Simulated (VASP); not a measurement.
# Ti14PtN16 (a cell with a defect) in VASP: a series of runs

Aim: see how the results for Ti14PtN16 (a cell with a defect) move with the level of theory and the settings. Levels: PBE, PBEsol. Tasks: single point.

Program: VASP 6.6.1. These are calculated values, not measurements. Logs are shortened: lines on timing, memory, paths and dates and some standing lists are left out, and cuts for length are marked.

### 1 The cell of the first run

The cell holds a defect, 31 atoms: a = 7.356 Å, b = 7.356 Å, c = 7.356 Å, α = 109.47°, β = 109.47°, γ = 109.47°.

### 2 Single point, PBE

Input file INCAR:

```
SYSTEM = Ti14PtN16
PREC = Accurate
ENCUT = 520
EDIFF = 1E-6
ISMEAR = 1
SIGMA = 0.1
LREAL = Auto
LASPH = .True.
NELM = 120
ALGO = Normal
ISIF = 2
LWAVE = .False.
LCHARG = .False.
GGA = PE
NBANDS = 150
GGA_COMPAT = .False.
```

Input file KPOINTS:

```
regular mesh
0
Gamma
  3 3 3
  0 0 0
```

Input file POSCAR:

```
Ti14PtN16
1.0
   -4.2467410700      4.2467410700      4.2467410700
    4.2467410700     -4.2467410700      4.2467410700
    4.2467410700      4.2467410700     -4.2467410700
Pt Ti N
1 14 16
Direct
    0.0701683387      0.1396623115      0.0701944839
   -0.0056936187      0.2486069620      0.7508787896
    0.0043651533      0.5016470339      0.4981036826
    0.0050675775      0.7417838618      0.2471886341
    0.2374955312     -0.0142486176      0.7491201424
    0.2550353689      0.2485393847      0.4985030582
    0.2472395106      0.7418170114      0.0051329693
    0.4915229004     -0.0176752848      0.4916058301
    0.4985046466      0.2486238543      0.2551494593
    0.4980764159      0.5015984630      0.0043406692
    0.4953639805      0.7417357899      0.7374982152
    0.7490199152     -0.0142969874      0.2374289749
    0.7508512627      0.2485831064     -0.0056630879
    0.7573410556      0.5138781219      0.7573425653
    0.7375012966      0.7418248524      0.4953687851
   -0.0025960970     -0.0059741906      0.4974477786
   -0.0238690289      0.2520819389      0.2768322412
   -0.0093223624      0.4953361435     -0.0093120239
   -0.0060602657      0.7318199706      0.7387172853
    0.2538934560     -0.0141120623      0.2539200850
    0.2767999279      0.2521008166     -0.0238397615
    0.2479748439      0.4951470487      0.7480111533
    0.2486445466      0.7524875767      0.5046201317
    0.4973834003     -0.0059914976     -0.0025792334
    0.5007735141      0.2449988206      0.7450018832
    0.5054442745      0.4953280345      0.5054408418
    0.5046071878      0.7524723908      0.2486868630
    0.7327638645     -0.0141246638      0.7327851922
    0.7449986185      0.2449983813      0.5008025470
    0.7479607488      0.4951432475      0.2479828985
    0.7387051477      0.7318304627     -0.0060794992
```

Potentials or basis: VASP PAW PBE potentials, release 64 (Pt, Ti_sv, N).

On the command line:

```
$ cat potpaw_PBE.64/Pt/POTCAR potpaw_PBE.64/Ti_sv/POTCAR potpaw_PBE.64/N/POTCAR > POTCAR
$ mpirun -np 1 vasp_std > vasp.out
```

OUTCAR:

```text
SYSTEM = Ti14PtN16
   PREC = Accurate
   ENCUT = 520
   EDIFF = 1E-6
   ISMEAR = 1
   LREAL = Auto
   LASPH = .True.
   NELM = 120
   ISIF = 2
   GGA = PE

 ion  position               nearest neighbor table
   1  0.070  0.140  0.070-  21 1.93  17 1.93  28 2.40  20 2.40  13 2.67   2 2.67   6 2.67   9 2.67
                            12 3.08   5 3.08
   2  0.994  0.249  0.751-  18 2.08  29 2.11  22 2.14  28 2.15  21 2.17  16 2.17   1 2.67
   3  0.004  0.502  0.498-  17 1.89  19 2.05  23 2.08  22 2.12  30 2.12  29 2.20   5 2.91
   4  0.005  0.742  0.247-  20 2.07  18 2.08  23 2.08  30 2.14  31 2.17  16 2.17   7 2.91
   5  0.237  0.986  0.749-  21 1.96  19 2.07  23 2.08  24 2.12  16 2.13  25 2.24   3 2.91   1 3.08

   6  0.255  0.249  0.499-  26 2.08  25 2.11  22 2.14  20 2.15  17 2.17  16 2.17   1 2.67
   7  0.247  0.742  0.005-  20 2.07  18 2.08  27 2.08  22 2.14  24 2.17  19 2.17   4 2.91
   8  0.492  0.982  0.492-  28 2.03  20 2.03  23 2.07  27 2.07  25 2.15  29 2.15
   9  0.499  0.249  0.255-  26 2.08  29 2.11  30 2.14  20 2.15  21 2.17  24 2.17   1 2.67
  10  0.498  0.502  0.004-  21 1.89  31 2.05  27 2.08  22 2.12  30 2.12  25 2.20  12 2.91
  11  0.495  0.742  0.737-  28 2.07  26 2.08  23 2.09  22 2.14  31 2.17  24 2.17  15 2.91
  12  0.749  0.986  0.237-  17 1.96  31 2.07  27 2.08  24 2.12  16 2.13  29 2.24  10 2.91   1 3.08

  13  0.751  0.249  0.994-  18 2.08  25 2.11  30 2.14  28 2.15  17 2.17  24 2.17   1 2.67
  14  0.757  0.514  0.757-  31 2.02  19 2.02  18 2.06  26 2.06  29 2.18  25 2.18
  15  0.738  0.742  0.495-  28 2.07  26 2.08  27 2.08  30 2.14  16 2.17  19 2.17  11 2.91
  16  0.997  0.994  0.497-   5 2.13  12 2.13  15 2.17   4 2.17   6 2.17   2 2.17
  17  0.976  0.252  0.277-   3 1.89   1 1.93  12 1.96   6 2.17  13 2.17
  18  0.991  0.495  0.991-  14 2.06   4 2.08   7 2.08   2 2.08  13 2.08
  19  0.994  0.732  0.739-  14 2.02   3 2.05   5 2.07   7 2.17  15 2.17
  20  0.254  0.986  0.254-   8 2.03   4 2.07   7 2.07   6 2.15   9 2.15   1 2.40
  21  0.277  0.252  0.976-  10 1.89   1 1.93   5 1.96   9 2.17   2 2.17
  22  0.248  0.495  0.748-  10 2.12   3 2.12   2 2.14   6 2.14  11 2.14   7 2.14
  23  0.249  0.752  0.505-   8 2.07   3 2.08   5 2.08   4 2.08  11 2.09
  24  0.497  0.994  0.997-   5 2.12  12 2.12   7 2.17  11 2.17  13 2.17   9 2.17
  25  0.501  0.245  0.745-   6 2.11  13 2.11   8 2.15  14 2.18  10 2.20   5 2.24
  26  0.505  0.495  0.505-  14 2.06  11 2.08  15 2.08   9 2.08   6 2.08
  27  0.505  0.752  0.249-   8 2.07  10 2.08  12 2.08  15 2.08   7 2.08
  28  0.733  0.986  0.733-   8 2.03  15 2.07  11 2.07  13 2.15   2 2.15   1 2.40
  29  0.745  0.245  0.501-   9 2.11   2 2.11   8 2.15  14 2.18   3 2.20  12 2.24
  30  0.748  0.495  0.248-  10 2.12   3 2.12  13 2.14   9 2.14  15 2.14   4 2.14
  31  0.739  0.732  0.994-  14 2.02  10 2.05  12 2.07  11 2.17   4 2.17

  LATTYP: Found a body centered cubic cell.
 ALAT       =     8.4934821400

  Lattice vectors:

 A1 = (  -4.2467410700,   4.2467410700,   4.2467410700)
 A2 = (   4.2467410700,  -4.2467410700,   4.2467410700)
 A3 = (   4.2467410700,   4.2467410700,  -4.2467410700)

Analysis of symmetry for initial positions (statically):
=====================================================================
 Subroutine PRICEL returns:
 Original cell was already a primitive cell.

 Routine SETGRP: Setting up the symmetry group for a
 body centered cubic supercell.

 Subroutine GETGRP returns: Found  1 space group operations
 (whereof  1 operations were pure point group operations)
 out of a pool of 48 trial point group operations.

The static configuration has the point symmetry C_1 .

Analysis of symmetry for dynamics (positions and initial velocities):
=====================================================================
 Subroutine PRICEL returns:
 Original cell was already a primitive cell.

 Routine SETGRP: Setting up the symmetry group for a
 body centered cubic supercell.

 Subroutine GETGRP returns: Found  1 space group operations
 (whereof  1 operations were pure point group operations)
 out of a pool of 48 trial point group operations.

The dynamic configuration has the point symmetry C_1 .

 Subroutine INISYM returns: Found  1 space group operations
 (whereof  1 operations are pure point group operations),
 and found     1 'primitive' translations

----------------------------------------------------------------------------------------

                                     Primitive cell

  volume of cell :     306.3567

  direct lattice vectors                    reciprocal lattice vectors
    -4.246741070  4.246741070  4.246741070     0.000000000  0.117737341  0.117737341
     4.246741070 -4.246741070  4.246741070     0.117737341  0.000000000  0.117737341
     4.246741070  4.246741070 -4.246741070     0.117737341  0.117737341  0.000000000

  length of vectors
     7.355571300  7.355571300  7.355571300     0.166505744  0.166505744  0.166505744

  position of ions in fractional coordinates (direct lattice)
     0.070168339  0.139662311  0.070194484
     0.994306381  0.248606962  0.750878790
     0.004365153  0.501647034  0.498103683
     0.005067578  0.741783862  0.247188634
     0.237495531  0.985751382  0.749120142
     0.255035369  0.248539385  0.498503058
[... 23 lines left out ...]
     0.747960749  0.495143248  0.247982898
     0.738705148  0.731830463  0.993920501

  ion indices of the primitive-cell ions
   primitive index   ion index
                 1           1
                 2           2
                 3           3
                 4           4
                 5           5
                 6           6
[... 23 lines left out ...]
                30          30
                31          31

----------------------------------------------------------------------------------------

 KPOINTS: regular mesh

Automatic generation of k-mesh.
 Grid dimensions read from file:
 generate k-points for:    3    3    3

 Generating k-lattice:

  Cartesian coordinates                     Fractional coordinates (reciprocal lattice)
     0.000000000  0.039245780  0.039245780     0.333333333  0.000000000  0.000000000
     0.039245780  0.000000000  0.039245780     0.000000000  0.333333333  0.000000000
     0.039245780  0.039245780  0.000000000     0.000000000  0.000000000  0.333333333

  Length of vectors
     0.055501915  0.055501915  0.055501915

  Shift w.r.t. Gamma in fractional coordinates (k-lattice)
     0.000000000  0.000000000  0.000000000

 Subroutine IBZKPT returns following result:
 ===========================================

 Found     14 irreducible k-points:

 Following reciprocal coordinates:
            Coordinates               Weight
  0.000000  0.000000  0.000000      1.000000
  0.333333  0.000000  0.000000      2.000000
  0.000000  0.333333  0.000000      2.000000
  0.000000  0.000000  0.333333      2.000000
  0.333333  0.000000 -0.333333      2.000000
  0.333333 -0.333333  0.000000      2.000000
  0.000000  0.333333 -0.333333      2.000000
  0.333333  0.333333  0.000000      2.000000
  0.000000  0.333333  0.333333      2.000000
  0.333333  0.000000  0.333333      2.000000
 -0.333333 -0.333333 -0.333333      2.000000
 -0.333333  0.333333  0.333333      2.000000
  0.333333 -0.333333  0.333333      2.000000
  0.333333  0.333333 -0.333333      2.000000
   k-points           NKPTS =     14   k-points in BZ     NKDIM =     14   number of bands    NBANDS=    150
   number of dos      NEDOS =    301   number of ions     NIONS =     31
   total plane-waves  NPLWV = 175616
   dimension x,y,z NGX =    56 NGY =   56 NGZ =   56
   dimension x,y,z NGXF=   112 NGYF=  112 NGZF=  112
   ions per type =               1  14  16
   NGX,Y,Z   is equivalent  to a cutoff of  12.66, 12.66, 12.66 a.u.
   NGXF,Y,Z  is equivalent  to a cutoff of  25.31, 25.31, 25.31 a.u.
 SYSTEM =  Ti14PtN16
   PREC   = accura    normal or accurate (medium, high low for compatibility)
   ISTART =      0    job   : 0-new  1-cont  2-samecut
   ICHARG =      2    charge: 1-file 2-atom 10-const
   ISPIN  =      1    spin polarized calculation?
   LNONCOLLINEAR =      F non collinear calculations
   LSORBIT =      F    spin-orbit coupling
   LASPH  =      T    aspherical Exc in radial PAW
   ENCUT  =  520.0 eV  38.22 Ry    6.18 a.u.  13.68 13.68 13.68*2*pi/ulx,y,z
   NELM   =    120;   NELMIN=  2; NELMDL= -5     # of ELM steps
   EDIFF  = 0.1E-05   stopping-criterion for ELM
   LREAL  =      T    real-space projection
   EDIFFG = 0.1E-04   stopping-criterion for IOM
   NSW    =      0    number of steps for IOM
[... 5 lines left out ...]
   TEBEG  =    0.0;   TEEND  =   0.0 temperature during run
   PSTRESS=    0.0 pullay stress
   NELECT =     258.0000    total number of electrons
   NUPDOWN=      -1.0000    fix difference up-down
   EMIN   =  10.00;   EMAX   =-10.00  energy-range for DOS
   EFERMI =   0.00;   METHOD = LEGACY
   ISMEAR =     1;   SIGMA  =   0.10  broadening in eV -4-tet -1-fermi 0-gaus
   EFERMI_NEDOS =   21; number of points for ismear=-14 and -15
   IALGO  =     38    algorithm
   IMIX   =      4    mixing-type and parameters
     AMIX     =   0.40;   BMIX     =  1.00
     AMIX_MAG =   1.60;   BMIX_MAG =  1.00
  volume/ion in A,a.u.               =       9.88        66.69
  Fermi-wavevector in a.u.,A,eV,Ry     =   1.545986  2.921490 32.518923  2.390073
  Thomas-Fermi vector in A             =   2.651287
   LORBIT       =      0    0 simple, 1 ext, 2 COOP (PROOUT), +10 PAW based schemes
   GGA     = PE    functional components
   LHFCALC =     F    Hartree Fock is set to
   AEXX    =    0.0000 exact exchange contribution
   IVDW    =     0    specifies the selected vdW correction
   LEPSILON=     F    determine dielectric tensor
   LRPA    =     F    only Hartree local field effects (RPA)
 non-spin polarized calculation
 Methfessel and Paxton  Order N= 1 SIGMA  =   0.10
  energy-cutoff  :      520.00
  volume of cell :      306.36
 maximum number of plane-waves:      8250
   NGX = 27   NGY = 27   NGZ = 27

 number of electron     257.9999996 magnetization

 Free energy of the ion-electron system (eV)
  ---------------------------------------------------
  ext. energy  EPLUGINS =         0.00000000
  ---------------------------------------------------
  free energy    TOTEN  =      -294.44412429 eV

  energy without entropy =     -294.43730941  energy(sigma->0) =     -294.44185266

 E-fermi :  10.5166     XC(G=0): -12.7471

 val. band max:       10.5128602338   @ k =   0.0000   0.3333   0.3333
 cond. band min:      10.5224604027   @ k =   0.3333   0.0000   0.0000
 fundamental gap:      0.0096001689
 Fermi energy:        10.5165567361

 k-point     1 :       0.0000    0.0000    0.0000
  band No.  band energies     occupation
      1     -47.4428      2.00000
      2     -47.4226      2.00000
      3     -47.4135      2.00000
      4     -47.4034      2.00000
      5     -47.2767      2.00000
      6     -47.2303      2.00000
[... 133 lines left out ...]
    140      11.7212     -0.00000
    141      11.7754     -0.00000

 k-point     2 :       0.3333    0.0000    0.0000
  band No.  band energies     occupation
      1     -47.4380      2.00000
      2     -47.4284      2.00000
      3     -47.4100      2.00000
      4     -47.4055      2.00000
      5     -47.2707      2.00000
      6     -47.2494      2.00000
[... 1861 lines left out ...]
    140      11.8302     -0.00000
    141      11.8373     -0.00000
 [bands above 141 left out]

------------------------ aborting loop because EDIFF is reached ----------------------------------------

  FORCE on cell =-STRESS in cart. coord.  units (eV):
  Direction    XX          YY          ZZ          XY          YZ          ZX
  --------------------------------------------------------------------------------------
  -------------------------------------------------------------------------------------
  Total       11.7862986      7.6802195     11.7922054     -0.0035181     -0.0048894     -0.3153414
  in kB       61.6397239     40.1658422     61.6706148     -0.0183987     -0.0255705     -1.6491656
  external PRESSURE =      54.4920603 kB  Pullay stress =       0.0000000 kB

 VOLUME and BASIS-vectors are now :
 -----------------------------------------------------------------------------
  energy-cutoff  :      520.00
  volume of cell :      306.36
      direct lattice vectors                 reciprocal lattice vectors
    -4.246741070  4.246741070  4.246741070     0.000000000  0.117737341  0.117737341
     4.246741070 -4.246741070  4.246741070     0.117737341  0.000000000  0.117737341
     4.246741070  4.246741070 -4.246741070     0.117737341  0.117737341  0.000000000

 POSITION                                       TOTAL-FORCE (eV/Angst)
 -----------------------------------------------------------------------------------
      0.59322      0.00297      0.59300        -0.046065      0.000286     -0.045441
      0.02200      6.35558      2.08954        -0.003684     -0.008605      0.012150
      4.22714      0.00349      0.03359         0.033286      0.001319     -0.013697
      4.17839     -2.07890      2.12194        -0.004146     -0.004823     -0.006644
      6.35897      0.00367      2.01349        -0.011352     -0.005618     -0.013663
      2.08943      2.14460      0.02154         0.012985      0.004256     -0.001303
[... 23 lines left out ...]
     -0.02053      2.12677      4.22602        -0.000691      0.000214      0.000171
      4.19173      4.25012      2.02406         0.008854     -0.000671      0.018268
 -----------------------------------------------------------------------------------
    total drift:                                0.027412      0.022058      0.027499

  FREE ENERGIE OF THE ION-ELECTRON SYSTEM (eV)
  ---------------------------------------------------
  free  energy   TOTEN  =      -294.4441242852 eV

  energy  without entropy=     -294.4373094071  energy(sigma->0) =     -294.44185266
```

It took 60 min on 1 thread of Intel Xeon 8259CL, shared host; peak memory 0.69 GiB.

What came out:

```yaml
Free_energy: -294.4441 eV
Pressure: 5.4 GPa
Largest_force: 0.065 eV/Å
Band_gap_on_the_k_mesh: zero (bands 129 and 130 overlap by 0.18 eV)
```

Forces in eV/Å, atoms in the order of the input:
```
Pt  -0.046  0.000 -0.045
Ti  -0.004 -0.009  0.012
Ti   0.033  0.001 -0.014
Ti  -0.004 -0.005 -0.007
Ti  -0.011 -0.006 -0.014
Ti   0.013  0.004 -0.001
Ti  -0.008  0.000 -0.004
Ti   0.002  0.015  0.003
Ti  -0.004  0.004  0.013
Ti  -0.014  0.002  0.032
Ti   0.001  0.011  0.000
Ti  -0.010 -0.005 -0.009
Ti   0.011 -0.007 -0.006
Ti   0.003 -0.003  0.004
Ti  -0.003  0.010 -0.005
N   -0.005 -0.002 -0.003
N    0.024 -0.003  0.002
N    0.001  0.018  0.000
N    0.020 -0.002  0.008
N    0.003 -0.025  0.004
N    0.002 -0.002  0.024
N   -0.001 -0.002  0.000
N   -0.019  0.001  0.005
N   -0.004  0.000 -0.002
N    0.002  0.001 -0.003
N    0.001 -0.019 -0.001
N    0.006 -0.001 -0.018
N    0.004  0.023  0.004
N   -0.001 -0.001  0.001
N   -0.001  0.000  0.000
N    0.009 -0.001  0.018
```

Caveat: spin-orbit coupling is left out, which moves the levels of the heavy elements.

[end of part 1 of 2]
